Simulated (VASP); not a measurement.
# MgF2 (P4_2/mnm) in VASP: single point with PBE

Aim: the single point of MgF2 with PBE.

Everything below comes from runs of VASP 6.6.1. Logs are shortened: lines on timing, memory, paths and dates and some standing lists are left out, and cuts for length are marked.

## (1) The cell of the first run

Symmetry: P4_2/mnm, No. 136, tetragonal system. The conventional cell has a = 4.698 Å, b = 4.698 Å, c = 3.093 Å, α = 90.00°, β = 90.00°, γ = 90.00°. Mg (site symmetry mmm) has 6 F at 2.02 Å within 2.7 Å. Within 2.7 Å of F (site symmetry m2m) lie 3 Mg at 2.02 Å and 1 F at 2.61 Å.

## (2) Single point, PBE

File INCAR:

```
  ALGO = Normal
  EDIFF = 1E-6
  ENCUT = 840
  GGA = PE
  GGA_COMPAT = False
  ISIF = 2
  ISMEAR = -1
  LASPH = True
  LCHARG = True
  LELF = True
  LREAL = False
  LVHAR = True
  LWAVE = False
  NBANDS = 33
  NELM = 120
  PREC = Accurate
  SIGMA = 0.02
```

File KPOINTS:

```
k-points
0
Gamma
  6 6 8
```

File POSCAR:

```
MgF2
1.0
    4.6975810551      0.0000000000      0.0000000000
    0.0000000000      4.6975810551      0.0000000000
    0.0000000000      0.0000000000      3.0929918976
Mg F
2 4
Direct
    0.5000000000      0.5000000000      0.5000000000
    0.0000000000      0.0000000000      0.0000000000
    0.6964323173      0.6964323173      0.0000000000
    0.8035676827      0.1964323173      0.5000000000
    0.3035676827      0.3035676827      0.0000000000
    0.1964323173      0.8035676827      0.5000000000
```

Potentials or basis: VASP PAW PBE potentials, release 64 (Mg_sv, F).

Command:

```sh
$ cat potpaw_PBE.64/Mg_sv/POTCAR potpaw_PBE.64/F/POTCAR > POTCAR
$ mpirun -np 1 vasp_std > vasp.out
```

OUTCAR:

```text
EDIFF = 1E-6
   ENCUT = 840
   GGA = PE
   ISIF = 2
   ISMEAR = -1
   LASPH = True
   LREAL = False
   NELM = 120
   PREC = Accurate

 ion  position               nearest neighbor table
   1  0.500  0.500  0.500-   4 2.02   6 2.02   5 2.02   3 2.02   3 2.02   5 2.02
   2  0.000  0.000  0.000-   3 2.02   5 2.02   4 2.02   6 2.02   4 2.02   6 2.02
   3  0.696  0.696  0.000-   2 2.02   1 2.02   1 2.02
   4  0.804  0.196  0.500-   1 2.02   2 2.02   2 2.02
   5  0.304  0.304  0.000-   2 2.02   1 2.02   1 2.02
   6  0.196  0.804  0.500-   1 2.02   2 2.02   2 2.02

  LATTYP: Found a simple tetragonal cell.
 ALAT       =     4.6975810551
 C/A-ratio  =     0.6584222521

  Lattice vectors:

 A1 = (   4.6975810551,   0.0000000000,   0.0000000000)
 A2 = (   0.0000000000,   4.6975810551,   0.0000000000)
 A3 = (   0.0000000000,   0.0000000000,   3.0929918976)

Analysis of symmetry for initial positions (statically):
=====================================================================
 Subroutine PRICEL returns:
 Original cell was already a primitive cell.

 Routine SETGRP: Setting up the symmetry group for a
 simple tetragonal supercell.

 Subroutine GETGRP returns: Found 16 space group operations
 (whereof  8 operations were pure point group operations)
 out of a pool of 16 trial point group operations.

The static configuration has the point symmetry D_2h.
 The point group associated with its full space group is D_4h.

Analysis of symmetry for dynamics (positions and initial velocities):
=====================================================================
 Subroutine PRICEL returns:
 Original cell was already a primitive cell.

 Routine SETGRP: Setting up the symmetry group for a
 simple tetragonal supercell.

 Subroutine GETGRP returns: Found 16 space group operations
 (whereof  8 operations were pure point group operations)
 out of a pool of 16 trial point group operations.

The dynamic configuration has the point symmetry D_2h.
 The point group associated with its full space group is D_4h.

 Subroutine INISYM returns: Found 16 space group operations
 (whereof  8 operations are pure point group operations),
 and found     1 'primitive' translations

----------------------------------------------------------------------------------------

                                     Primitive cell

  volume of cell :      68.2539

  direct lattice vectors                    reciprocal lattice vectors
     4.697581055  0.000000000  0.000000000     0.212875518  0.000000000  0.000000000
     0.000000000  4.697581055  0.000000000     0.000000000  0.212875518  0.000000000
     0.000000000  0.000000000  3.092991898     0.000000000  0.000000000  0.323311549

  length of vectors
     4.697581055  4.697581055  3.092991898     0.212875518  0.212875518  0.323311549

  position of ions in fractional coordinates (direct lattice)
     0.500000000  0.500000000  0.500000000
     0.000000000  0.000000000  0.000000000
     0.696432317  0.696432317  0.000000000
     0.803567683  0.196432317  0.500000000
     0.303567683  0.303567683  0.000000000
     0.196432317  0.803567683  0.500000000

  ion indices of the primitive-cell ions
   primitive index   ion index
                 1           1
                 2           2
                 3           3
                 4           4
                 5           5
                 6           6

----------------------------------------------------------------------------------------

 KPOINTS: k-points

Automatic generation of k-mesh.
 Grid dimensions read from file:
 generate k-points for:    6    6    8

 Generating k-lattice:

  Cartesian coordinates                     Fractional coordinates (reciprocal lattice)
     0.035479253  0.000000000  0.000000000     0.166666667  0.000000000  0.000000000
     0.000000000  0.035479253  0.000000000     0.000000000  0.166666667  0.000000000
     0.000000000  0.000000000  0.040413944     0.000000000  0.000000000  0.125000000

  Length of vectors
     0.035479253  0.035479253  0.040413944

  Shift w.r.t. Gamma in fractional coordinates (k-lattice)
     0.000000000  0.000000000  0.000000000

 Subroutine IBZKPT returns following result:
 ===========================================

 Found     50 irreducible k-points:

 Following reciprocal coordinates:
            Coordinates               Weight
  0.000000  0.000000  0.000000      1.000000
  0.166667  0.000000  0.000000      4.000000
  0.333333  0.000000  0.000000      4.000000
  0.500000  0.000000  0.000000      2.000000
  0.166667  0.166667  0.000000      4.000000
  0.333333  0.166667  0.000000      8.000000
[... 16 lines left out ...]
  0.333333  0.000000  0.250000      8.000000
  0.500000  0.000000  0.250000      4.000000
 [... further k-points ...]
   k-points           NKPTS =     50   k-points in BZ     NKDIM =     50   number of bands    NBANDS=     33
   number of dos      NEDOS =    301   number of ions     NIONS =      6
   total plane-waves  NPLWV =  69120
   dimension x,y,z NGX =    48 NGY =   48 NGZ =   30
   dimension x,y,z NGXF=    96 NGYF=   96 NGZF=   60
   ions per type =               2   4
   NGX,Y,Z   is equivalent  to a cutoff of  16.99, 16.99, 16.12 a.u.
   NGXF,Y,Z  is equivalent  to a cutoff of  33.97, 33.97, 32.25 a.u.
 SYSTEM =  unknown system
   PREC   = accura    normal or accurate (medium, high low for compatibility)
   ISTART =      0    job   : 0-new  1-cont  2-samecut
   ICHARG =      2    charge: 1-file 2-atom 10-const
   ISPIN  =      1    spin polarized calculation?
   LNONCOLLINEAR =      F non collinear calculations
   LSORBIT =      F    spin-orbit coupling
   LASPH  =      T    aspherical Exc in radial PAW
   ENCUT  =  840.0 eV  61.74 Ry    7.86 a.u.  11.10 11.10  7.31*2*pi/ulx,y,z
   NELM   =    120;   NELMIN=  2; NELMDL= -5     # of ELM steps
   EDIFF  = 0.1E-05   stopping-criterion for ELM
   LREAL  =      F    real-space projection
   EDIFFG = 0.1E-04   stopping-criterion for IOM
   NSW    =      0    number of steps for IOM
   IBRION =     -1    ionic relax: 0-MD 1-quasi-New 2-CG
   NFREE  =      0    steps in history (QN), initial steepest desc. (CG)
   ISIF   =      2    stress and relaxation
   ISYM   =      2    0-nonsym 1-usesym 2-fastsym
   POTIM  = 0.5000    time-step for ionic-motion
   TEBEG  =    0.0;   TEEND  =   0.0 temperature during run
   PSTRESS=    0.0 pullay stress
   NELECT =      48.0000    total number of electrons
   NUPDOWN=      -1.0000    fix difference up-down
   EMIN   =  10.00;   EMAX   =-10.00  energy-range for DOS
   EFERMI =   0.00;   METHOD = LEGACY
   ISMEAR =    -1;   SIGMA  =   0.02  broadening in eV -4-tet -1-fermi 0-gaus
   EFERMI_NEDOS =   21; number of points for ismear=-14 and -15
   IALGO  =     38    algorithm
   IMIX   =      4    mixing-type and parameters
     AMIX     =   0.40;   BMIX     =  1.00
     AMIX_MAG =   1.60;   BMIX_MAG =  1.00
  volume/ion in A,a.u.               =      11.38        76.77
  Fermi-wavevector in a.u.,A,eV,Ry     =   1.455837  2.751133 28.837028  2.119462
  Thomas-Fermi vector in A             =   2.572825
   LORBIT       =      0    0 simple, 1 ext, 2 COOP (PROOUT), +10 PAW based schemes
   GGA     = PE    functional components
   LHFCALC =     F    Hartree Fock is set to
   AEXX    =    0.0000 exact exchange contribution
   IVDW    =     0    specifies the selected vdW correction
   LEPSILON=     F    determine dielectric tensor
   LRPA    =     F    only Hartree local field effects (RPA)
 non-spin polarized calculation
  energy-cutoff  :      840.00
  volume of cell :       68.25
 maximum number of plane-waves:      3807
 NGX is ok and might be reduce to    48

 number of electron      47.9999994 magnetization

 Free energy of the ion-electron system (eV)
  ---------------------------------------------------
  ext. energy  EPLUGINS =         0.00000000
  ---------------------------------------------------
  free energy    TOTEN  =       -31.49265833 eV

  energy without entropy =      -31.49265833  energy(sigma->0) =      -31.49265833

 E-fermi :  -1.2020     XC(G=0):  -9.6850

 val. band max:       -1.6276548811   @ k =   0.0000   0.0000   0.0000
 cond. band min:       5.1915810834   @ k =   0.0000   0.0000   0.0000
 fundamental gap:      6.8192359645
 Fermi energy:        -1.2019916348

 k-point     1 :       0.0000    0.0000    0.0000
  band No.  band energies     occupation
      1     -72.6150      2.00000
      2     -72.6141      2.00000
      3     -39.3931      2.00000
      4     -39.3931      2.00000
      5     -39.3692      2.00000
      6     -39.3692      2.00000
[... 25 lines left out ...]
     32      16.3371      0.00000
     33      16.3371      0.00000

 k-point     2 :       0.1667    0.0000    0.0000
  band No.  band energies     occupation
      1     -72.6148      2.00000
      2     -72.6140      2.00000
      3     -39.3926      2.00000
      4     -39.3925      2.00000
      5     -39.3697      2.00000
      6     -39.3697      2.00000
[... 25 lines left out ...]
     32      16.0953      0.00000
     33      16.4930      0.00000

 k-point     3 :       0.3333    0.0000    0.0000
  band No.  band energies     occupation
      1     -72.6147      2.00000
      2     -72.6142      2.00000
      3     -39.3916      2.00000
      4     -39.3915      2.00000
      5     -39.3709      2.00000
      6     -39.3708      2.00000
[... 25 lines left out ...]
     32      15.8470      0.00000
     33      16.3564      0.00000

 k-point     4 :       0.5000    0.0000    0.0000
  band No.  band energies     occupation
      1     -72.6144      2.00000
      2     -72.6144      2.00000
      3     -39.3910      2.00000
      4     -39.3910      2.00000
      5     -39.3715      2.00000
      6     -39.3715      2.00000
[... 673 lines left out ...]
     32      15.4731      0.00000
     33      15.8931      0.00000

 k-point    23 :       0.3333    0.0000    0.2500
  band No.  band energies     occupation
      1     -72.6137      2.00000
      2     -72.6134      2.00000
      3     -39.3878      2.00000
      4     -39.3872      2.00000
      5     -39.3832      2.00000
      6     -39.3831      2.00000
[... 25 lines left out ...]
     32      14.7293      0.00000
     33      15.1451      0.00000

 k-point    24 :       0.5000    0.0000    0.2500
  band No.  band energies     occupation
      1     -72.6135      2.00000
      2     -72.6135      2.00000
      3     -39.3872      2.00000
      4     -39.3872      2.00000
      5     -39.3834      2.00000
      6     -39.3834      2.00000
[... 25 lines left out ...]
     32      14.1281      0.00000
     33      15.7851      0.00000

 [... further k-points ...]
[... 5 lines left out ...]
  --------------------------------------------------------------------------------------
  -------------------------------------------------------------------------------------
  Total       -0.0167488     -0.0167488      0.0459360     -0.0000000      0.0000000      0.0000000
  in kB       -0.3931571     -0.3931571      1.0782925     -0.0000000      0.0000000      0.0000000
  external PRESSURE =       0.0973261 kB  Pullay stress =       0.0000000 kB

 VOLUME and BASIS-vectors are now :
 -----------------------------------------------------------------------------
  energy-cutoff  :      840.00
  volume of cell :       68.25
      direct lattice vectors                 reciprocal lattice vectors
     4.697581055  0.000000000  0.000000000     0.212875518  0.000000000  0.000000000
     0.000000000  4.697581055  0.000000000     0.000000000  0.212875518  0.000000000
     0.000000000  0.000000000  3.092991898     0.000000000  0.000000000  0.323311549

 POSITION                                       TOTAL-FORCE (eV/Angst)
 -----------------------------------------------------------------------------------
      2.34879      2.34879      1.54650         0.000000      0.000000      0.000000
      0.00000      0.00000      0.00000         0.000000      0.000000      0.000000
      3.27155      3.27155      0.00000         0.006188      0.006188      0.000000
      3.77482      0.92276      1.54650        -0.006188      0.006188      0.000000
      1.42603      1.42603      0.00000        -0.006188     -0.006188     -0.000000
      0.92276      3.77482      1.54650         0.006188     -0.006188      0.000000
 -----------------------------------------------------------------------------------
    total drift:                                0.000000     -0.000000     -0.000000

  FREE ENERGIE OF THE ION-ELECTRON SYSTEM (eV)
  ---------------------------------------------------
  free  energy   TOTEN  =       -31.4926583307 eV

  energy  without entropy=      -31.4926583307  energy(sigma->0) =      -31.49265833
```

Run time: 2.5 min. Hardware: 1 thread of Intel Xeon Platinum 8259CL at 2.50GHz (Skylake/Cascade Lake), shared host; peak memory 0.35 GiB.

Results:

| Property | Result |
| --- | --- |
| Free energy | -31.4927 eV |
| Pressure | 0.0 GPa |
| Largest force | 0.009 eV/Å |
| Band gap on the k mesh | 6.82 eV |

Forces on the atoms (eV/Å):
```
Mg   0.000  0.000  0.000
Mg   0.000  0.000  0.000
F    0.006  0.006  0.000
F   -0.006  0.006  0.000
F   -0.006 -0.006  0.000
F    0.006 -0.006  0.000
```

A k mesh can miss the band edges.
